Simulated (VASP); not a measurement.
AlAs, 2 atoms in the cell. It takes space group F-43m (No. 216, cubic). Conventional cell: a = 6.098 Å, b = 6.098 Å, c = 6.098 Å, α = 90.00°, β = 90.00°, γ = 90.00°. Within 3.5 Å of As (site symmetry -43m) lie 4 Al at 2.64 Å. Within 3.5 Å of Al (site symmetry -43m) lie 4 As at 2.64 Å. 

| Quantity | Value |
| --- | --- |
| Program | VASP 6.6.1 |
| Task | single point |
| Functional | r2SCAN0 |
| Potentials or basis | VASP PAW PBE potentials, release 64 (As, Al) |
| Cutoff | 440 eV |
| k mesh | 4 × 4 × 4 |
| Occupations | fermi-dirac, width 0.05 eV |
| Spin | non-collinear spin, zero start, spin-orbit coupling |
| Starting moments | [[0.0, 0.0, 0.0], [0.0, 0.0, 0.0]] μB |
| Dipole correction | no |
| Grid for exact exchange (PRECFOCK) | Normal |
| Further INCAR settings | ALGO = Normal; EDIFF = 1e-06; NBANDS = 20 |
| Share of exact exchange | 0.25 |

Potentials or basis: VASP PAW PBE potentials, release 64 (As, Al).

Run with:

```console
$ cat potpaw_PBE.64/As/POTCAR potpaw_PBE.64/Al/POTCAR > POTCAR
$ cp INCAR.step1 INCAR
$ mpirun -np 1 vasp_ncl > vasp.out
$ cp INCAR.step2 INCAR
$ mpirun -np 1 vasp_ncl > vasp.out
```

Hardware: 1 thread of Intel(R) Xeon(R) Platinum 8259CL CPU @ 2.50GHz (Skylake/Cascade Lake), on a shared host.

Question: How long does it take, and how much memory?

Answer: Wall time 20 min on 1 thread of Intel(R) Xeon(R) Platinum 8259CL CPU @ 2.50GHz (Skylake/Cascade Lake), on a shared host, peak memory 0.33 GiB. Counts: k points 10.
